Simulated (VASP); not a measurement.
# HfH3Cl (Pm-3m) in VASP: further runs

Runs on HfH3Cl. Level: PBE. Tasks: single point.

Everything below comes from runs of VASP 6.6.1. Logs are shortened: lines on timing, memory, paths and dates and some standing lists are left out, and cuts for length are marked.

### 1 The cell of the first run

The structure is cubic, space group Pm-3m (No. 221). The conventional cell has a = 3.754 Å, b = 3.754 Å, c = 3.754 Å, α = 90.00°, β = 90.00°, γ = 90.00°. Within 3.5 Å of Hf (site symmetry m-3m) lie 12 H at 2.65 Å and 8 Cl at 3.25 Å. H (site symmetry 4/mmm) has 2 Cl at 1.88 Å within 2.5 Å. Within 2.5 Å of Cl (site symmetry m-3m) lie 6 H at 1.88 Å.

### 2 Single point, PBE

Input file INCAR:

```
SYSTEM = HfH3Cl
  PREC = Accurate
  ENCUT = 500
  EDIFF = 1E-6
  ISMEAR = 0
  SIGMA = 0.15
  LREAL = .False.
  LASPH = .True.
  NELM = 120
  ALGO = Normal
  ISIF = 2
  LWAVE = .False.
  LCHARG = .True.
  GGA = PE
  LELF = .True.
  LVHAR = .True.
  NBANDS = 18
  GGA_COMPAT = .False.
```

Input file KPOINTS:

```
Automatic mesh
0
Gamma
  3 3 3
  0 0 0
```

Input file POSCAR:

```
HfH3Cl
1.0
    3.7543658797      0.0000000000      0.0000000000
    0.0000000000      3.7543658797      0.0000000000
    0.0000000000      0.0000000000      3.7543658797
Hf H Cl
1 3 1
Direct
    0.5000000000      0.5000000000      0.5000000000
    0.5000000000      0.0000000000      0.0000000000
    0.0000000000      0.5000000000      0.0000000000
    0.0000000000      0.0000000000      0.5000000000
    0.0000000000      0.0000000000      0.0000000000
```

Potentials or basis: VASP PAW PBE potentials, release 64 (Hf_pv, H, Cl).

Started as:

```
$ cat potpaw_PBE.64/Hf_pv/POTCAR potpaw_PBE.64/H/POTCAR potpaw_PBE.64/Cl/POTCAR > POTCAR
$ mpirun -np 1 vasp_std > vasp.out
```

OUTCAR:

```text
SYSTEM = HfH3Cl
   PREC = Accurate
   ENCUT = 500
   EDIFF = 1E-6
   ISMEAR = 0
   LREAL = .False.
   LASPH = .True.
   NELM = 120
   ISIF = 2
   GGA = PE

 ion  position               nearest neighbor table
   1  0.500  0.500  0.500-   5 3.25   5 3.25   5 3.25   5 3.25   5 3.25   5 3.25   5 3.25   5 3.25

   2  0.500  0.000  0.000-
   3  0.000  0.500  0.000-
   4  0.000  0.000  0.500-
   5  0.000  0.000  0.000-   1 3.25   1 3.25   1 3.25   1 3.25   1 3.25   1 3.25   1 3.25   1 3.25

  LATTYP: Found a simple cubic cell.
 ALAT       =     3.7543658797

  Lattice vectors:

 A1 = (   3.7543658797,   0.0000000000,   0.0000000000)
 A2 = (   0.0000000000,   3.7543658797,   0.0000000000)
 A3 = (   0.0000000000,   0.0000000000,   3.7543658797)

Analysis of symmetry for initial positions (statically):
=====================================================================
 Subroutine PRICEL returns:
 Original cell was already a primitive cell.

 Routine SETGRP: Setting up the symmetry group for a
 simple cubic supercell.

 Subroutine GETGRP returns: Found 48 space group operations
 (whereof 48 operations were pure point group operations)
 out of a pool of 48 trial point group operations.

The static configuration has the point symmetry O_h .

Analysis of symmetry for dynamics (positions and initial velocities):
=====================================================================
 Subroutine PRICEL returns:
 Original cell was already a primitive cell.

 Routine SETGRP: Setting up the symmetry group for a
 simple cubic supercell.

 Subroutine GETGRP returns: Found 48 space group operations
 (whereof 48 operations were pure point group operations)
 out of a pool of 48 trial point group operations.

The dynamic configuration has the point symmetry O_h .

 Subroutine INISYM returns: Found 48 space group operations
 (whereof 48 operations are pure point group operations),
 and found     1 'primitive' translations

----------------------------------------------------------------------------------------

                                     Primitive cell

  volume of cell :      52.9188

[... 69 lines left out ...]
   LSORBIT =      F    spin-orbit coupling
   LASPH  =      T    aspherical Exc in radial PAW
   ENCUT  =  500.0 eV  36.75 Ry    6.06 a.u.   6.85  6.85  6.85*2*pi/ulx,y,z
   NELM   =    120;   NELMIN=  2; NELMDL= -5     # of ELM steps
   EDIFF  = 0.1E-05   stopping-criterion for ELM
   LREAL  =      F    real-space projection
   EDIFFG = 0.1E-04   stopping-criterion for IOM
   NSW    =      0    number of steps for IOM
   IBRION =     -1    ionic relax: 0-MD 1-quasi-New 2-CG
   NFREE  =      0    steps in history (QN), initial steepest desc. (CG)
   ISIF   =      2    stress and relaxation
   ISYM   =      2    0-nonsym 1-usesym 2-fastsym
   POTIM  = 0.5000    time-step for ionic-motion
   TEBEG  =    0.0;   TEEND  =   0.0 temperature during run
   PSTRESS=    0.0 pullay stress
   NELECT =      20.0000    total number of electrons
   NUPDOWN=      -1.0000    fix difference up-down
   EMIN   =  10.00;   EMAX   =-10.00  energy-range for DOS
   EFERMI =   0.00;   METHOD = LEGACY
   ISMEAR =     0;   SIGMA  =   0.15  broadening in eV -4-tet -1-fermi 0-gaus
   EFERMI_NEDOS =   21; number of points for ismear=-14 and -15
   IALGO  =     38    algorithm
   IMIX   =      4    mixing-type and parameters
     AMIX     =   0.40;   BMIX     =  1.00
     AMIX_MAG =   1.60;   BMIX_MAG =  1.00
  volume/ion in A,a.u.               =      10.58        71.42
  Fermi-wavevector in a.u.,A,eV,Ry     =   1.183627  2.236731 19.061397  1.400973
  Thomas-Fermi vector in A             =   2.319858
   LORBIT       =      0    0 simple, 1 ext, 2 COOP (PROOUT), +10 PAW based schemes
   GGA     = PE    functional components
   LHFCALC =     F    Hartree Fock is set to
   AEXX    =    0.0000 exact exchange contribution
   IVDW    =     0    specifies the selected vdW correction
   LEPSILON=     F    determine dielectric tensor
   LRPA    =     F    only Hartree local field effects (RPA)
 non-spin polarized calculation
 Gauss-broadening in eV      SIGMA  =   0.15
  energy-cutoff  :      500.00
  volume of cell :       52.92
 maximum number of plane-waves:      1357
 NGX is ok and might be reduce to    28
   NGX = 13   NGY = 13   NGZ = 13

 number of electron      19.9999996 magnetization

 Free energy of the ion-electron system (eV)
  ---------------------------------------------------
  ext. energy  EPLUGINS =         0.00000000
  ---------------------------------------------------
  free energy    TOTEN  =       -15.22729988 eV

  energy without entropy =      -15.16388236  energy(sigma->0) =      -15.19559112

 E-fermi :   5.7031     XC(G=0): -10.6439

 val. band max:        5.6271284754   @ k =   0.3333   0.3333   0.3333
 cond. band min:       5.8104056759   @ k =   0.3333   0.3333   0.0000
 fundamental gap:      0.1832772004
 Fermi energy:         5.7030953180

 k-point     1 :       0.0000    0.0000    0.0000
  band No.  band energies     occupation
      1     -26.3911      2.00000
      2     -26.3911      2.00000
      3     -26.3911      2.00000
      4     -13.8130      2.00000
      5      -1.0014      2.00000
      6      -1.0014      2.00000
[... 61 lines left out ...]
      5      -3.6908      2.00000
      6      -3.6908      2.00000
[... 10 lines left out ...]
     17      10.1461      0.00000
     18      10.1461      0.00000

------------------------ aborting loop because EDIFF is reached ----------------------------------------

  FORCE on cell =-STRESS in cart. coord.  units (eV):
  Direction    XX          YY          ZZ          XY          YZ          ZX
  --------------------------------------------------------------------------------------
  -------------------------------------------------------------------------------------
  Total       -0.1386472     -0.1386472     -0.1386472      0.0000000     -0.0000000      0.0000000
  in kB       -4.1977050     -4.1977050     -4.1977050      0.0000000     -0.0000000      0.0000000
  external PRESSURE =      -4.1977050 kB  Pullay stress =       0.0000000 kB

 VOLUME and BASIS-vectors are now :
 -----------------------------------------------------------------------------
  energy-cutoff  :      500.00
  volume of cell :       52.92
      direct lattice vectors                 reciprocal lattice vectors
     3.754365880  0.000000000  0.000000000     0.266356565  0.000000000  0.000000000
     0.000000000  3.754365880  0.000000000     0.000000000  0.266356565  0.000000000
     0.000000000  0.000000000  3.754365880     0.000000000  0.000000000  0.266356565

 POSITION                                       TOTAL-FORCE (eV/Angst)
 -----------------------------------------------------------------------------------
      1.87718      1.87718      1.87718         0.000000      0.000000      0.000000
      1.87718      0.00000      0.00000         0.000000      0.000000      0.000000
      0.00000      1.87718      0.00000         0.000000      0.000000      0.000000
      0.00000      0.00000      1.87718         0.000000      0.000000      0.000000
      0.00000      0.00000      0.00000         0.000000      0.000000      0.000000
 -----------------------------------------------------------------------------------
    total drift:                                0.000000      0.000000      0.000000

  FREE ENERGIE OF THE ION-ELECTRON SYSTEM (eV)
  ---------------------------------------------------
  free  energy   TOTEN  =       -15.2272998766 eV

  energy  without entropy=      -15.1638823619  energy(sigma->0) =      -15.19559112
```

OSZICAR:

```text
N       E                     dE             d eps       ncg     rms          rms(c)
DAV:   1     0.533454113451E+02    0.53345E+02   -0.10125E+04   144   0.983E+02
DAV:   2    -0.132933141238E+02   -0.66639E+02   -0.65142E+02   180   0.201E+02
DAV:   3    -0.160540985690E+02   -0.27608E+01   -0.27292E+01   172   0.312E+01
DAV:   4    -0.160819747029E+02   -0.27876E-01   -0.27754E-01   168   0.357E+00
DAV:   5    -0.160824195688E+02   -0.44487E-03   -0.44476E-03   170   0.401E-01    0.318E+01
DAV:   6    -0.154791121881E+02    0.60331E+00   -0.51168E+00   148   0.619E+00    0.248E+01
DAV:   7    -0.152477527585E+02    0.23136E+00   -0.12498E+00   148   0.411E+00    0.134E+01
DAV:   8    -0.152456825486E+02    0.20702E-02   -0.22669E-01   148   0.249E+00    0.297E+00
DAV:   9    -0.152274914449E+02    0.18191E-01   -0.42665E-02   148   0.114E+00    0.593E-01
DAV:  10    -0.152274829267E+02    0.85182E-05   -0.96189E-03   158   0.470E-01    0.405E-01
DAV:  11    -0.152272997661E+02    0.18316E-03   -0.87643E-04   148   0.115E-01    0.852E-02
DAV:  12    -0.152272995606E+02    0.20546E-06   -0.27747E-05   166   0.299E-02    0.209E-02
DAV:  13    -0.152272998766E+02   -0.31598E-06   -0.80204E-07   136   0.595E-03
   1 F= -.15227300E+02 E0= -.15195591E+02  d E =-.634175E-01
```

Run time: 4.9 s. Hardware: 1 thread of Intel Xeon Platinum 8559C (Emerald Rapids), shared host; peak memory 0.15 GiB.

What came out:

- Free energy: -15.2273 eV
- Pressure: -0.4 GPa
- Band gap on the k mesh: zero (band 10 reaches 5.81 eV, above the bottom of band 11 at 5.33 eV)

Caveat: the k points lie up to 0.56 Å⁻¹ apart; spin-orbit coupling is left out, which moves the levels of the heavy elements.

### 3 Single point, PBE

This run uses another cell than the first one, of 11.53 Å³/atom, 1.090 times its volume.

Input file INCAR:

```
PREC = Accurate
ENCUT = 500
EDIFF = 1E-6
ISMEAR = 0
SIGMA = 0.15
LREAL = False
LASPH = True
NELM = 120
ALGO = Normal
ISIF = 2
LWAVE = False
LCHARG = True
GGA = PE
LELF = True
LVHAR = True
NBANDS = 18
GGA_COMPAT = False
```

Input file KPOINTS:

```
regular mesh
0
Gamma
  3 3 3
```

Input file POSCAR:

```
HfH3Cl
1.0
    3.8635343069      0.0000000000      0.0000000000
    0.0000000000      3.8635343069      0.0000000000
    0.0000000000      0.0000000000      3.8635343069
Hf H Cl
1 3 1
Direct
    0.5000000000      0.5000000000      0.5000000000
    0.5000000000      0.5000000000      0.0000000000
    0.0000000000      0.5000000000      0.5000000000
    0.5000000000      0.0000000000      0.5000000000
    0.0000000000      0.0000000000      0.0000000000
```

Potentials or basis: VASP PAW PBE potentials, release 64 (Hf_pv, H, Cl).

Started as:

```
$ cat potpaw_PBE.64/Hf_pv/POTCAR potpaw_PBE.64/H/POTCAR potpaw_PBE.64/Cl/POTCAR > POTCAR
$ mpirun -np 1 vasp_std > vasp.out
```

It took 8.2 s on 1 thread of Intel Xeon Platinum 8559C (Emerald Rapids), shared host; peak memory 0.15 GiB.

It converged, with:

| Item | Value |
| --- | --- |
| Free energy | -23.0659 eV |
| Pressure | -0.8 GPa |
| Band gap on the k mesh | 2.80 eV, direct |

Levels at points of the mesh, in eV from the valence-band top:
```
           k point  band 6  band 7  band 8  band 9  band 10  band 11  band 12  band 13  band 14  band 15
(0.00, 0.00, 0.00)   -3.49   -3.49   -1.46   -1.46    -1.46     3.86     3.86     3.86    10.48    10.48
```

Caveat: the k points lie up to 0.54 Å⁻¹ apart; spin-orbit coupling is left out, which moves the levels of the heavy elements. A k mesh can miss the band edges.

### 4 Single point, PBE

This run uses another cell than the first one, of 10.64 Å³/atom, 1.005 times its volume.

Input file INCAR:

```
ALGO = Normal
EDIFF = 1E-6
ENCUT = 500
GGA = PE
GGA_COMPAT = F
ISIF = 2
ISMEAR = 0
LASPH = T
LCHARG = F
LREAL = F
LWAVE = F
NBANDS = 18
NELM = 120
PREC = Accurate
SIGMA = 0.15
```

Input file KPOINTS:

```
k-points
0
Gamma
  3 3 3
```

Input file POSCAR:

```
HfH3Cl
1.0
    3.7609900249      0.0000000000      0.0000000000
    0.0000000000      3.7609900249      0.0000000000
    0.0000000000      0.0000000000      3.7609900249
Hf H Cl
1 3 1
Direct
    0.0000000000      0.0000000000      0.0000000000
    0.5000000000      0.0000000000      0.5000000000
    0.5000000000      0.5000000000      0.0000000000
    0.0000000000      0.5000000000      0.5000000000
    0.5000000000      0.5000000000      0.5000000000
```

Potentials or basis: VASP PAW PBE potentials, release 64 (Hf_pv, H, Cl).

Started as:

```
$ cat potpaw_PBE.64/Hf_pv/POTCAR potpaw_PBE.64/H/POTCAR potpaw_PBE.64/Cl/POTCAR > POTCAR
$ mpirun -np 1 vasp_std > vasp.out
```

OUTCAR:

```text
EDIFF = 1E-6
   ENCUT = 500
   GGA = PE
   ISIF = 2
   ISMEAR = 0
   LASPH = T
   LREAL = F
   NELM = 120
   PREC = Accurate

 ion  position               nearest neighbor table
   1  0.000  0.000  0.000-   5 3.26   5 3.26   5 3.26   5 3.26   5 3.26   5 3.26   5 3.26   5 3.26

   2  0.500  0.000  0.500-
   3  0.500  0.500  0.000-
   4  0.000  0.500  0.500-
   5  0.500  0.500  0.500-   1 3.26   1 3.26   1 3.26   1 3.26   1 3.26   1 3.26   1 3.26   1 3.26

  LATTYP: Found a simple cubic cell.
 ALAT       =     3.7609900249

  Lattice vectors:

 A1 = (   3.7609900249,   0.0000000000,   0.0000000000)
 A2 = (   0.0000000000,   3.7609900249,   0.0000000000)
 A3 = (   0.0000000000,   0.0000000000,   3.7609900249)

Analysis of symmetry for initial positions (statically):
=====================================================================
 Subroutine PRICEL returns:
 Original cell was already a primitive cell.

 Routine SETGRP: Setting up the symmetry group for a
 simple cubic supercell.

 Subroutine GETGRP returns: Found 48 space group operations
 (whereof 48 operations were pure point group operations)
 out of a pool of 48 trial point group operations.

The static configuration has the point symmetry O_h .

Analysis of symmetry for dynamics (positions and initial velocities):
=====================================================================
 Subroutine PRICEL returns:
 Original cell was already a primitive cell.

 Routine SETGRP: Setting up the symmetry group for a
 simple cubic supercell.

 Subroutine GETGRP returns: Found 48 space group operations
 (whereof 48 operations were pure point group operations)
 out of a pool of 48 trial point group operations.

The dynamic configuration has the point symmetry O_h .

 Subroutine INISYM returns: Found 48 space group operations
[... 101 lines left out ...]
     AMIX     =   0.40;   BMIX     =  1.00
     AMIX_MAG =   1.60;   BMIX_MAG =  1.00
  volume/ion in A,a.u.               =      10.64        71.80
  Fermi-wavevector in a.u.,A,eV,Ry     =   1.181542  2.232791 18.994311  1.396042
  Thomas-Fermi vector in A             =   2.317814
   LORBIT       =      0    0 simple, 1 ext, 2 COOP (PROOUT), +10 PAW based schemes
   GGA     = PE    functional components
   LHFCALC =     F    Hartree Fock is set to
   AEXX    =    0.0000 exact exchange contribution
   IVDW    =     0    specifies the selected vdW correction
   LEPSILON=     F    determine dielectric tensor
   LRPA    =     F    only Hartree local field effects (RPA)
 non-spin polarized calculation
 Gauss-broadening in eV      SIGMA  =   0.15
  energy-cutoff  :      500.00
  volume of cell :       53.20
 maximum number of plane-waves:      1357
 NGX is ok and might be reduce to    28
   NGX = 13   NGY = 13   NGZ = 13

 number of electron      19.9999997 magnetization

 Free energy of the ion-electron system (eV)
  ---------------------------------------------------
  ext. energy  EPLUGINS =         0.00000000
  ---------------------------------------------------
  free energy    TOTEN  =       -15.22648582 eV

  energy without entropy =      -15.16141202  energy(sigma->0) =      -15.19394892

 E-fermi :   5.6551     XC(G=0): -10.6199

 val. band max:        5.5827519855   @ k =   0.3333   0.3333   0.3333
 cond. band min:       5.7573016581   @ k =   0.3333   0.3333   0.0000
 fundamental gap:      0.1745496726
 Fermi energy:         5.6551372390

 k-point     1 :       0.0000    0.0000    0.0000
  band No.  band energies     occupation
      1     -26.4564      2.00000
      2     -26.4564      2.00000
      3     -26.4564      2.00000
      4     -13.8176      2.00000
      5      -1.0212      2.00000
      6      -1.0212      2.00000
[... 61 lines left out ...]
      5      -3.6956      2.00000
      6      -3.6956      2.00000
[... 10 lines left out ...]
     17      10.0746      0.00000
     18      10.0746      0.00000

------------------------ aborting loop because EDIFF is reached ----------------------------------------

  FORCE on cell =-STRESS in cart. coord.  units (eV):
  Direction    XX          YY          ZZ          XY          YZ          ZX
  --------------------------------------------------------------------------------------
  -------------------------------------------------------------------------------------
  Total       -0.2226808     -0.2226808     -0.2226808     -0.0000000      0.0000000     -0.0000000
  in kB       -6.7063594     -6.7063594     -6.7063594     -0.0000000      0.0000000     -0.0000000
  external PRESSURE =      -6.7063594 kB  Pullay stress =       0.0000000 kB

 VOLUME and BASIS-vectors are now :
 -----------------------------------------------------------------------------
  energy-cutoff  :      500.00
  volume of cell :       53.20
      direct lattice vectors                 reciprocal lattice vectors
     3.760990025  0.000000000  0.000000000     0.265887437  0.000000000  0.000000000
     0.000000000  3.760990025  0.000000000     0.000000000  0.265887437  0.000000000
     0.000000000  0.000000000  3.760990025     0.000000000  0.000000000  0.265887437

 POSITION                                       TOTAL-FORCE (eV/Angst)
 -----------------------------------------------------------------------------------
      0.00000      0.00000      0.00000         0.000000      0.000000      0.000000
      1.88050      0.00000      1.88050         0.000000      0.000000      0.000000
      1.88050      1.88050      0.00000         0.000000      0.000000      0.000000
      0.00000      1.88050      1.88050         0.000000      0.000000      0.000000
      1.88050      1.88050      1.88050         0.000000      0.000000      0.000000
 -----------------------------------------------------------------------------------
    total drift:                               -0.000000      0.000000      0.000000

  FREE ENERGIE OF THE ION-ELECTRON SYSTEM (eV)
  ---------------------------------------------------
  free  energy   TOTEN  =       -15.2264858215 eV

  energy  without entropy=      -15.1614120188  energy(sigma->0) =      -15.19394892
```

OSZICAR:

```text
N       E                     dE             d eps       ncg     rms          rms(c)
DAV:   1     0.707024507227E+02    0.70702E+02   -0.10054E+04   144   0.101E+03
DAV:   2    -0.114460460909E+02   -0.82148E+02   -0.79764E+02   194   0.205E+02
DAV:   3    -0.160516646798E+02   -0.46056E+01   -0.45668E+01   166   0.390E+01
DAV:   4    -0.161026543280E+02   -0.50990E-01   -0.50921E-01   184   0.475E+00
DAV:   5    -0.161032733819E+02   -0.61905E-03   -0.61901E-03   162   0.525E-01    0.313E+01
DAV:   6    -0.155060343002E+02    0.59724E+00   -0.57807E+00   150   0.640E+00    0.247E+01
DAV:   7    -0.152422275715E+02    0.26381E+00   -0.12610E+00   146   0.411E+00    0.139E+01
DAV:   8    -0.152479657578E+02   -0.57382E-02   -0.22812E-01   148   0.257E+00    0.319E+00
DAV:   9    -0.152271656267E+02    0.20800E-01   -0.56152E-02   154   0.119E+00    0.687E-01
DAV:  10    -0.152268236586E+02    0.34197E-03   -0.14407E-02   158   0.542E-01    0.529E-01
DAV:  11    -0.152264802759E+02    0.34338E-03   -0.13560E-03   146   0.143E-01    0.580E-02
DAV:  12    -0.152264852551E+02   -0.49792E-05   -0.31224E-05   166   0.343E-02    0.241E-02
DAV:  13    -0.152264858215E+02   -0.56637E-06   -0.65216E-07   104   0.535E-03
   1 F= -.15226486E+02 E0= -.15193949E+02  d E =-.650738E-01
```

It took 6.3 s on 1 thread of Intel Xeon Platinum 8559C (Emerald Rapids), shared host; peak memory 0.15 GiB.

What came out:

* Free energy: -15.2265 eV
* Pressure: -0.7 GPa
* Band gap on the k mesh: zero (band 10 reaches 5.76 eV, above the bottom of band 11 at 5.29 eV)

Caveat: the k points lie up to 0.56 Å⁻¹ apart; spin-orbit coupling is left out, which moves the levels of the heavy elements.

(Continued in part 2 of 2.)
